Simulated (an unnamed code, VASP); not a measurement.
# GaN: VASP beside the unnamed code

File INCAR:

```
ALGO = Normal
EDIFF = 1E-6
ENCUT = 600
GGA_COMPAT = False
ISIF = 2
ISMEAR = 0
LASPH = True
LCHARG = False
LREAL = False
LWAVE = False
NBANDS = 26
NELM = 120
PREC = Accurate
SIGMA = 0.02
```

The input KPOINTS:

```
k-points
0
Gamma
  8 6 8
```

Contents of POSCAR:

```
GaN
1.0
    3.1503047675      0.0000000000      0.0000000000
    0.0000000000      4.4552037691      0.0000000000
    0.0000000000      0.0000000000      3.1503047675
Ga N
2 2
Direct
    0.0000000000      0.0000000000      0.0000000000
    0.5000000000      0.5000000000      0.5000000000
    0.5000000000      0.2500000000      0.0000000000
    0.0000000000      0.7500000000      0.5000000000
```

Input for the unnamed code:

```yaml
crystal:
  lattice:
    - [3.1503047675, 0.0, 0.0]
    - [0.0, 4.4552037691, 0.0]
    - [0.0, 0.0, 3.1503047675]
  atoms:
    - { symbol: Ga, position: [0.0, 0.0, 0.0] }
    - { symbol: "N", position: [0.5, 0.25, 0.0] }
    - { symbol: Ga, position: [0.5, 0.5, 0.5] }
    - { symbol: "N", position: [0.0, 0.75, 0.5] }
basis:
  ecutwfc: 420
kpoints:
  mp_grid: { grid: [8, 6, 8] }
  band_path:
    path:
      - [[0.0, 0.0, 0.0], [0.0, 1.00000001, 0.0], [0.25, 1.00000001, 0.0]]
      - [[0.375, 0.75, -0.375], [0.0, 0.0, 0.0], [0.5, 0.5, 0.0], [0.25, 1.00000001, -0.25], [0.0, 1.00000001, 0.0]]
    npoints: 10
hamiltonian:
  xc: lda
  pseudopotentials: { kind: paw, paw: { folder: soft_1 } }
scf:
  occupations: { method: gaussian, width: 0.02 }
  n_extra_bands: 8
output:
  forces: true
  stress: true
  eigenvalues: true
  write_density: true
  write_potential: true
  elf: true
  volumetric_format: npy
```

Alike in both runs: task single point; functional LDA; k mesh 8 × 6 × 8; occupations gaussian, width 0.02 eV; no spin polarisation.

|  | VASP | unnamed code |
| --- | --- | --- |
| version | VASP 6.6.1 | unnamed code |
| potentials or method | VASP PAW LDA potentials, release 64 (Ga_d, N), cutoff 600 eV | scalar-relativistic, plane waves, PAW |
| valence electrons in the cell | 36 | 36 |

VASP gave:

| Item | Value |
| --- | --- |
| gap on the k mesh at the Fermi level (eV) | 1.97 |
| least direct gap on the mesh (eV) | 1.97 |
| pressure (GPa) | 1.1 |

Task: Which values does the unnamed code return?

Result: gap on the k mesh at the Fermi level (eV): 1.96; least direct gap on the mesh (eV): 1.96; pressure (GPa): 0.0.

LDA's correlation is that of Perdew and Zunger in VASP and of Perdew and Wang (1992) in the unnamed code.

How long it took:

|  | VASP | unnamed code |
| --- | --- | --- |
| wall time | not given | 1.5 s |
| run on | 1 core | 4 threads |
| processor | AMD EPYC 7R13 | Intel Xeon 6975P-C (Granite Rapids) |
| launch command | `mpirun -np 1 vasp_std > vasp.out` | `dft run input.yaml --threads 4 --pin off --max-ram 10240MiB --backend cpu --events-out ev --progress --plain --runs-dir out` |

Each time is that of a single run on a shared host, so it is rough. A time includes anything else that the run computed. The unnamed code was a development build.
